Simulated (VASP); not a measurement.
# WSe2 in VASP: notebook

The runs below take WSe2 through single point, with PBE.

All numbers are computed with VASP 6.6.1; they aren't measurements. Logs are shortened: lines on timing, memory, paths and dates and some standing lists are left out, and cuts for length are marked.

### Step 1. The cell of the first run

The cell holds a slab with vacuum, 3 atoms: a = 3.182 Å, b = 3.182 Å, c = 31.238 Å, α = 90.00°, β = 90.00°, γ = 120.00°.

### Step 2. Single point, PBE (strain -4.0%)

Input file INCAR:

```
SYSTEM = WSe2
PREC = Accurate ; ENCUT = 520
EDIFF = 1E-6 ; ISMEAR = -1
SIGMA = 0.02 ; LREAL = .FALSE.
LASPH = .TRUE. ; NELM = 80
ALGO = Normal ; ISIF = 2
LWAVE = .FALSE. ; LCHARG = .TRUE.
LDIPOL = .TRUE. ; IDIPOL = 3
DIPOL = 0.5 0.5 0.288 ; GGA = PE
LELF = .TRUE. ; LVHAR = .TRUE.
LVACPOTAV = .TRUE. ; NBANDS = 20
```

Input file KPOINTS:

```
regular mesh
0
G
  12 12 1
  0 0 0
```

Input file POSCAR:

```
WSe2
1.0
    3.1818453744      0.0000000000      0.0000000000
   -1.5909226872      2.7555589252      0.0000000000
    0.0000000000      0.0000000000     31.2377754424
W Se
1 2
Direct
    0.3333333333      0.6666666667      0.2881127056
    0.6666666667      0.3333333333      0.3428638822
    0.6666666667      0.3333333333      0.2333615290
```

Potentials or basis: VASP PAW PBE potentials, release 64 (W_sv, Se).

On the command line:

```bash
cat potpaw_PBE.64/W_sv/POTCAR potpaw_PBE.64/Se/POTCAR > POTCAR
mpirun -np 1 vasp_std > vasp.out
```

OUTCAR:

```text
SYSTEM = WSe2
   PREC = Accurate
   ENCUT = 520
   EDIFF = 1E-6
   ISMEAR = -1
   LREAL = .FALSE.
   LASPH = .TRUE.
   NELM = 80
   ISIF = 2
   GGA = PE

 ion  position               nearest neighbor table
   1  0.333  0.667  0.288-   2 2.51   3 2.51   2 2.51   3 2.51   2 2.51   3 2.51
   2  0.667  0.333  0.343-   1 2.51   1 2.51   1 2.51
   3  0.667  0.333  0.233-   1 2.51   1 2.51   1 2.51

  LATTYP: Found a hexagonal cell.
 ALAT       =     3.1818453744
 C/A-ratio  =     9.8175026649

  Lattice vectors:

 A1 = (   3.1818453744,   0.0000000000,   0.0000000000)
 A2 = (  -1.5909226872,   2.7555589252,   0.0000000000)
 A3 = (   0.0000000000,   0.0000000000,  31.2377754424)

Analysis of symmetry for initial positions (statically):
=====================================================================
 Subroutine PRICEL returns:
 Original cell was already a primitive cell.

 Routine SETGRP: Setting up the symmetry group for a
 hexagonal supercell.

 Subroutine GETGRP returns: Found 12 space group operations
 (whereof  6 operations were pure point group operations)
 out of a pool of 24 trial point group operations.

The static configuration has the point symmetry C_3v.
 The point group associated with its full space group is D_3h.

Analysis of symmetry for dynamics (positions and initial velocities):
=====================================================================
 Subroutine PRICEL returns:
 Original cell was already a primitive cell.

 Routine SETGRP: Setting up the symmetry group for a
 hexagonal supercell.

 Subroutine GETGRP returns: Found 12 space group operations
 (whereof  6 operations were pure point group operations)
 out of a pool of 24 trial point group operations.

The dynamic configuration has the point symmetry C_3v.
 The point group associated with its full space group is D_3h.

 Subroutine INISYM returns: Found 12 space group operations
 (whereof  6 operations are pure point group operations),
 and found     1 'primitive' translations

----------------------------------------------------------------------------------------

                                     Primitive cell

  volume of cell :     273.8854

  direct lattice vectors                    reciprocal lattice vectors
     3.181845374  0.000000000  0.000000000     0.314283028  0.181451391  0.000000000
    -1.590922687  2.755558925  0.000000000     0.000000000  0.362902782  0.000000000
     0.000000000  0.000000000 31.237775442     0.000000000  0.000000000  0.032012523
[... 83 lines left out ...]
   NSW    =      0    number of steps for IOM
   IBRION =     -1    ionic relax: 0-MD 1-quasi-New 2-CG
   NFREE  =      0    steps in history (QN), initial steepest desc. (CG)
   ISIF   =      2    stress and relaxation
   ISYM   =      2    0-nonsym 1-usesym 2-fastsym
   POTIM  = 0.5000    time-step for ionic-motion
   TEBEG  =    0.0;   TEEND  =   0.0 temperature during run
   PSTRESS=    0.0 pullay stress
   NELECT =      26.0000    total number of electrons
   NUPDOWN=      -1.0000    fix difference up-down
   EMIN   =  10.00;   EMAX   =-10.00  energy-range for DOS
   EFERMI =   0.00;   METHOD = LEGACY
   ISMEAR =    -1;   SIGMA  =   0.02  broadening in eV -4-tet -1-fermi 0-gaus
   EFERMI_NEDOS =   21; number of points for ismear=-14 and -15
   IALGO  =     38    algorithm
   IMIX   =      4    mixing-type and parameters
     AMIX     =   0.40;   BMIX     =  1.00
     AMIX_MAG =   1.60;   BMIX_MAG =  1.00
  volume/ion in A,a.u.               =      91.30       616.09
  Fermi-wavevector in a.u.,A,eV,Ry     =   0.746809  1.411265  7.588295  0.557724
  Thomas-Fermi vector in A             =   1.842717
   LORBIT       =      0    0 simple, 1 ext, 2 COOP (PROOUT), +10 PAW based schemes
   GGA     = PE    functional components
   LHFCALC =     F    Hartree Fock is set to
   AEXX    =    0.0000 exact exchange contribution
   IVDW    =     0    specifies the selected vdW correction
   LEPSILON=     F    determine dielectric tensor
   LRPA    =     F    only Hartree local field effects (RPA)
 non-spin polarized calculation
  energy-cutoff  :      520.00
  volume of cell :      273.89
 maximum number of plane-waves:      7417
 NGX is ok and might be reduce to    24
   NGX = 11   NGY = 11   NGZ =117

 dipolmoment           0.000000      0.000000     -0.000006 electrons x Angstroem

 number of electron      26.0000000 magnetization

 dipolmoment           0.000000      0.000000      0.000003 electrons x Angstroem

 Free energy of the ion-electron system (eV)
  ---------------------------------------------------
  ext. energy  EPLUGINS =         0.00000000
  ---------------------------------------------------
  free energy    TOTEN  =       -21.44682426 eV

  energy without entropy =      -21.44682426  energy(sigma->0) =      -21.44682426

 E-fermi :  -2.0982     XC(G=0):  -2.6985

 val. band max:       -2.5421577092   @ k =   0.3333   0.3333   0.0000
 cond. band min:      -1.0167980846   @ k =   0.1667   0.1667   0.0000
 fundamental gap:      1.5253596246
 Fermi energy:        -2.0982452519

 k-point     1 :       0.0000    0.0000    0.0000
  band No.  band energies     occupation
      1     -76.4344      2.00000
      2     -40.7631      2.00000
      3     -40.5178      2.00000
      4     -40.5178      2.00000
      5     -17.7042      2.00000
      6     -16.4581      2.00000
[... 426 lines left out ...]
     19       4.2976      0.00000
     20       6.1499      0.00000

------------------------ aborting loop because EDIFF is reached ----------------------------------------

  FORCE on cell =-STRESS in cart. coord.  units (eV):
  Direction    XX          YY          ZZ          XY          YZ          ZX
  --------------------------------------------------------------------------------------
  -------------------------------------------------------------------------------------
  Total        4.5098472      4.5098472      1.4882712      0.0000000      0.0000000      0.0000000
  in kB       26.3817461     26.3817461      8.7061025      0.0000000      0.0000000      0.0000000
  external PRESSURE =      20.4898649 kB  Pullay stress =       0.0000000 kB

 VOLUME and BASIS-vectors are now :
 -----------------------------------------------------------------------------
  energy-cutoff  :      520.00
  volume of cell :      273.89
      direct lattice vectors                 reciprocal lattice vectors
     3.181845374  0.000000000  0.000000000     0.314283028  0.181451391  0.000000000
    -1.590922687  2.755558925  0.000000000     0.000000000  0.362902782  0.000000000
     0.000000000  0.000000000 31.237775442     0.000000000  0.000000000  0.032012523

 POSITION                                       TOTAL-FORCE (eV/Angst)
 -----------------------------------------------------------------------------------
     -0.00000      1.83704      9.00000        -0.000000      0.000000     -0.000000
      1.59092      0.91852     10.71030         0.000000     -0.000000      0.438417
      1.59092      0.91852      7.28970         0.000000     -0.000000     -0.438417
 -----------------------------------------------------------------------------------
    total drift:                                0.000000     -0.000000      0.000052

  FREE ENERGIE OF THE ION-ELECTRON SYSTEM (eV)
  ---------------------------------------------------
  free  energy   TOTEN  =       -21.4468242568 eV

  energy  without entropy=      -21.4468242568  energy(sigma->0) =      -21.44682426

 vacuum level on the upper side and lower side of the slab         2.425         2.424
```

OSZICAR:

```text
N       E                     dE             d eps       ncg     rms          rms(c)
DAV:   1     0.182525742757E+03    0.18253E+03   -0.12671E+04   920   0.979E+02
DAV:   2    -0.543404441796E+01   -0.18796E+03   -0.18202E+03  1064   0.215E+02
DAV:   3    -0.220772635996E+02   -0.16643E+02   -0.16573E+02  1060   0.649E+01
[... 13 lines left out ...]
DAV:  17    -0.214467984413E+02   -0.32066E-04   -0.86900E-07   812   0.385E-03    0.204E-03
DAV:  18    -0.214468123739E+02   -0.13933E-04   -0.80355E-07   808   0.281E-03    0.994E-04
DAV:  19    -0.214468193686E+02   -0.69947E-05   -0.22172E-07   752   0.153E-03    0.100E-03
DAV:  20    -0.214468238562E+02   -0.44876E-05   -0.16786E-07   672   0.989E-04    0.757E-04
DAV:  21    -0.214468242568E+02   -0.40054E-06   -0.50571E-09   596   0.280E-04
   1 F= -.21446824E+02 E0= -.21446824E+02  d E =-.295653E-11
```

stdout:

```text
POSCAR found type information on POSCAR W Se
 POSCAR found :  2 types and       3 ions
 scaLAPACK will be used
 LDA part: xc-table for (Slater+PW92), standard interpolation
 POSCAR, INCAR and KPOINTS ok, starting setup
 FFT: planning ... GRIDC
 FFT: planning ... GRID_SOFT
 FFT: planning ... GRID
 WAVECAR not read
 entering main loop
 -----------------------------------------------------------------------------
|                                                                             |
|           W    W    AA    RRRRR   N    N  II  N    N   GGGG   !!!           |
|           W    W   A  A   R    R  NN   N  II  NN   N  G    G  !!!           |
|           W    W  A    A  R    R  N N  N  II  N N  N  G       !!!           |
|           W WW W  AAAAAA  RRRRR   N  N N  II  N  N N  G  GGG   !            |
|           WW  WW  A    A  R   R   N   NN  II  N   NN  G    G                |
|           W    W  A    A  R    R  N    N  II  N    N   GGGG   !!!           |
|                                                                             |
|     Did not find any points to average over, which means that no vacuum     |
|     field-free region was found. Please increase the size of  your cell     |
|     in the dimension of the dipole correction to obtain accurate            |
|     workfunction values.                                                    |
|                                                                             |
 -----------------------------------------------------------------------------
```

Run time: 2.9 min. Hardware: 1 thread of Intel Xeon Platinum 8259CL at 2.50GHz (Skylake/Cascade Lake), shared host; peak memory 0.41 GiB.

Results:

| Quantity | Value |
| --- | --- |
| Free energy | -21.4468 eV |
| Largest force | 0.438 eV/Å |
| Band gap on the k mesh | 1.53 eV, indirect (least direct gap 2.11 eV) |

Forces in eV/Å, atoms in the order of the input:
```
W    0.000  0.000  0.000
Se   0.000  0.000  0.438
Se   0.000  0.000 -0.438
```

Caveat: the cell differs from its parent crystal (strain -4.0%); spin-orbit coupling is left out, which moves the levels of the heavy elements.

(Part 1 of 2 ends here.)
